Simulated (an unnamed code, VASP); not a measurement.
## ZnSe in VASP and in the unnamed code

```
Zn Se
1.0
     0.00000    2.78377    2.78377
     2.78377    0.00000    2.78377
     2.78377    2.78377    0.00000
Zn Se
1 1
Direct
  0.00000 0.00000 0.00000
  0.75000 0.75000 0.75000
```

Alike in both runs: functional LDA; k mesh 8 × 8 × 8; no spin polarisation.

The unnamed code relaxed the structure, and its values are those at the end. VASP's run is a single point on that final structure, the one shown.

|  | VASP | unnamed code |
| --- | --- | --- |
| version | VASP 6.6.1 | unnamed code |
| potentials or method | VASP PAW LDA potentials, release 64 (Zn, Se) | PAW with the unnamed code's default frozen-core files, scalar-relativistic |
| plane-wave cutoff (eV) | 520 | 420 |
| occupations | gaussian, width 0.01 eV | fixed |
| valence electrons in the cell | 18 | 28 |

```tsv
	VASP	unnamed code	unnamed code less VASP
pressure (GPa)	0.4	0.0	-0.37
```

LDA's correlation is that of Perdew and Zunger in VASP and of Perdew and Wang (1992) in the unnamed code. VASP's potentials hold 18 valence electrons a cell and the unnamed code's 28, so a difference there can come from the potentials and not from the codes.

Run times:

|  | VASP | unnamed code |
| --- | --- | --- |
| wall time | not given | 9.1 s |
| run on | 1 core | 1 thread |
| processor | Intel Xeon 6975P-C (Granite Rapids) | Arm Neoverse V1 |
| launch command | `mpirun -np 1 vasp_std > vasp.out` | `dft run input.yaml --threads 1 --pin off --max-ram 3072MiB --backend cpu --events-out ev --progress --plain --runs-dir out` |

Each time is that of a single run on a shared host, so it is rough. The unnamed code's time covers its whole relaxation, of 5 steps. The unnamed code was a development build. These times show the scale of the cost.
